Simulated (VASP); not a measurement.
B2N3O, 6 atoms in the cell. The structure is trigonal, space group P-3m1 (No. 164). The conventional cell has a = 3.555 Å, b = 3.555 Å, c = 6.136 Å, α = 90.00°, β = 90.00°, γ = 120.00°. Within 1.9 Å of B (site symmetry 3m) lie 1 O at 1.45 Å and 1 N at 1.62 Å. N (site symmetry 3m) has 3 O at 2.10 Å and 3 N at 2.24 Å and 6 B at 2.28 to 2.80 Å within 2.8 Å. N (site symmetry -3m) has 2 B at 1.62 Å within 2.2 Å. Within 1.9 Å of O (site symmetry -3m) lie 2 B at 1.45 Å. The cell was generated, and may not be a known phase.

* Program: VASP 6.6.1
* Task: single point
* Functional: PBE
* Potentials or basis: VASP PAW PBE potentials, release 64 (B, N, O)
* Cutoff: 520 eV
* k mesh: 6 × 6 × 4
* Occupations: gaussian, width 0.1 eV
* Spin: no spin polarisation
* Dipole correction: no
* Further INCAR settings: ALGO = Normal; EDIFF = 1e-06; NBANDS = 22

Potentials or basis: VASP PAW PBE potentials, release 64 (B, N, O).

Run with:

```bash
$ cat potpaw_PBE.64/B/POTCAR potpaw_PBE.64/N/POTCAR potpaw_PBE.64/O/POTCAR > POTCAR
$ mpirun -np 1 vasp_std > vasp.out
```

Hardware: 1 thread of Intel(R) Xeon(R) Platinum 8259CL CPU @ 2.50GHz (Skylake/Cascade Lake), on a shared host.

How long does it take, and how much memory?

It took 34 s on 1 thread of Intel(R) Xeon(R) Platinum 8259CL CPU @ 2.50GHz (Skylake/Cascade Lake), on a shared host, peak memory 0.19 GiB. Counts: scf iterations 16, k points 24.
